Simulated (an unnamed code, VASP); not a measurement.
## Al3Cu2 in VASP and in the unnamed code

Contents of INCAR:

```
SYSTEM = Al3Cu2
ALGO = Fast
EDIFF = 1E-6
EDIFFG = -0.01
ENCUT = 600
IBRION = 2
ISIF = 3
ISMEAR = 0
LASPH = .True.
LCHARG = .False.
LREAL = .False.
LWAVE = .False.
NELM = 80
NSW = 80
PREC = Accurate
SIGMA = 0.1
```

File KPOINTS:

```
k-points
0
Gamma
  12 12 8
  0 0 0
```

File POSCAR:

```
Al3Cu2
1.0
    4.0919516368      0.0000000000      0.0000000000
   -2.0459758184      3.5437340685      0.0000000000
    0.0000000000      0.0000000000      4.9927787000
Al Cu
3 2
Direct
    0.0000000000      0.0000000000      0.0000000000
    0.3333333333      0.6666666667      0.3499253500
    0.6666666667      0.3333333333      0.6500746500
    0.3333333333      0.6666666667      0.8395121300
    0.6666666667      0.3333333333      0.1604878700
```

Input for the unnamed code:

```yaml
crystal:
  lattice:
    - [4.0919516368, 0.0, 0.0]
    - [-2.0459758184, 3.5437340685, 0.0]
    - [0.0, 0.0, 4.9927787]
  atoms:
    - { symbol: Al, position: [0.0, 0.0, 0.0] }
    - { symbol: Al, position: [0.3333333333, 0.6666666667, 0.34992535] }
    - { symbol: Al, position: [0.6666666667, 0.3333333333, 0.65007465] }
    - { symbol: Cu, position: [0.3333333333, 0.6666666667, 0.83951213] }
    - { symbol: Cu, position: [0.6666666667, 0.3333333333, 0.16048787] }
basis:
  ecutwfc: 420
kpoints:
  mp_grid: { grid: [12, 12, 8] }
hamiltonian:
  xc: lda
scf:
  occupations: { method: gaussian, width: 0.1 }
output:
  forces: true
  stress: true
  eigenvalues: true
relax:
  adjacent_minimum: "off"
  f_tol: 0.01
  max_steps: 60
  cell: { stress_tol: 0.05 }
```

Alike in both runs: task relaxation of cell and atoms; functional LDA; k mesh 12 × 12 × 8; occupations gaussian, width 0.1 eV; no spin polarisation.

|  | VASP | unnamed code |
| --- | --- | --- |
| version | VASP 6.6.1 | unnamed code |
| potentials or method | VASP PAW LDA potentials, release 64 (Al, Cu) | scalar-relativistic, plane waves, PAW |
| plane-wave cutoff (eV) | 600 | 420 |
| valence electrons in the cell | 31 | 47 |

VASP gave:

| Item | Value |
| --- | --- |
| gap on the k mesh at the Fermi level, each at its own relaxed structure (eV) | none |
| relaxed volume (Å³/atom) | 14.10 |
| relaxed length of the cell vector where the two differ most in proportion (Å) | 4.061 |

Problem. Estimate the unnamed code's values.

Solution. gap on the k mesh at the Fermi level, each at its own relaxed structure (eV): none; relaxed volume (Å³/atom): 14.05; relaxed length of the cell vector where the two differ most in proportion (Å): 4.055.

LDA's correlation is that of Perdew and Zunger in VASP and of Perdew and Wang (1992) in the unnamed code. A gap of «none» marks a metal or a gap that the smearing closes. VASP's potentials hold 31 valence electrons a cell and the unnamed code's 47, so a difference there can come from the potentials and not from the codes.

How long it took:

- unnamed code: 36 s of wall time on 1 thread of an Intel Xeon 6975P-C (Granite Rapids), started by `dft run input.yaml --threads 1 --pin off --max-ram 2560MiB --backend cpu --events-out ev --progress --plain --runs-dir out`.

Each run was timed once on a host shared with other jobs, which can slow it. The unnamed code's time covers its whole relaxation, of 5 steps. The unnamed code was a development build.
